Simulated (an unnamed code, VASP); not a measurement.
## W3N2 in VASP and in the unnamed code

The input INCAR:

```
PREC = Accurate ; ENCUT = 600
EDIFF = 1E-7 ; ISMEAR = 0
SIGMA = 0.1 ; LREAL = F
LASPH = T ; NELM = 80
ALGO = Normal ; ISIF = 3
LWAVE = F ; LCHARG = F
GGA = PE ; IBRION = 2
NSW = 100 ; EDIFFG = -0.01
```

The input KPOINTS:

```
Automatic mesh
0
Gamma
  12 12 14
```

File POSCAR:

```
W3N2
1.0
    5.5829321906      0.0000000000      0.0000000000
   -2.7914660953      4.8349611047      0.0000000000
    0.0000000000      0.0000000000      2.6792622711
W N
3 2
Direct
    0.6905965832      0.0000000000      0.0000000000
    0.0000000000      0.6905965832      0.0000000000
    0.3094034168      0.3094034168      0.0000000000
    0.3333333333      0.6666666667      0.0000000000
    0.6666666667      0.3333333333      0.0000000000
```

Input for the unnamed code:

```yaml
crystal:
  lattice:
    - [5.5829321906, 0.0, 0.0]
    - [-2.7914660953, 4.8349611047, 0.0]
    - [0.0, 0.0, 2.6792622711]
  atoms:
    - { symbol: W, position: [0.6905965832, 0.0, 0.0] }
    - { symbol: W, position: [0.0, 0.6905965832, 0.0] }
    - { symbol: W, position: [0.3094034168, 0.3094034168, 0.0] }
    - { symbol: "N", position: [0.3333333333, 0.6666666667, 0.0] }
    - { symbol: "N", position: [0.6666666667, 0.3333333333, 0.0] }
basis:
  ecutwfc: 420
kpoints:
  mp_grid: { grid: [12, 12, 14] }
hamiltonian:
  xc: pbe
scf:
  occupations: { method: gaussian, width: 0.1 }
output:
  forces: true
  stress: true
  eigenvalues: true
  write_density: true
  write_potential: true
  elf: true
  volumetric_format: npy
relax:
  adjacent_minimum: "off"
  f_tol: 0.01
  max_steps: 80
  cell: { stress_tol: 0.05 }
```

Alike in both runs: task relaxation of cell and atoms; functional PBE; k mesh 12 × 12 × 14; occupations gaussian, width 0.1 eV; no spin polarisation.

|  | VASP | unnamed code |
| --- | --- | --- |
| version | VASP 6.6.1 | unnamed code |
| potentials or method | VASP PAW PBE potentials, release 64 (W_sv, N) | scalar-relativistic, plane waves, PAW |
| plane-wave cutoff (eV) | 600 | 420 |
| valence electrons in the cell | 52 | 52 |

|  | VASP | unnamed code | unnamed code less VASP |
| --- | --- | --- | --- |
| gap on the k mesh at the Fermi level, each at its own relaxed structure (eV) | none | none | - |
| relaxed volume (Å³/atom) | 14.62 | 14.58 | -0.040 |
| relaxed length of the cell vector where the two differ most in proportion (Å) | 5.562 | 5.556 | -0.0056 |

A gap of «none» marks a metal or a gap that the smearing closes.

Spin-orbit coupling is off throughout.

Time and hardware:

- unnamed code: 9.6 min of wall time on 1 thread of an Intel Xeon at 2.5 GHz (Skylake/Cascade Lake), started by `dft run input.yaml --threads 1 --pin off --max-ram 2560MiB --backend cpu --events-out ev --progress --plain --runs-dir out`.

Each time is that of a single run on a shared host, so it is rough. The unnamed code's time covers its whole relaxation, of 8 steps. The unnamed code was a development build. These times show the scale of the cost.
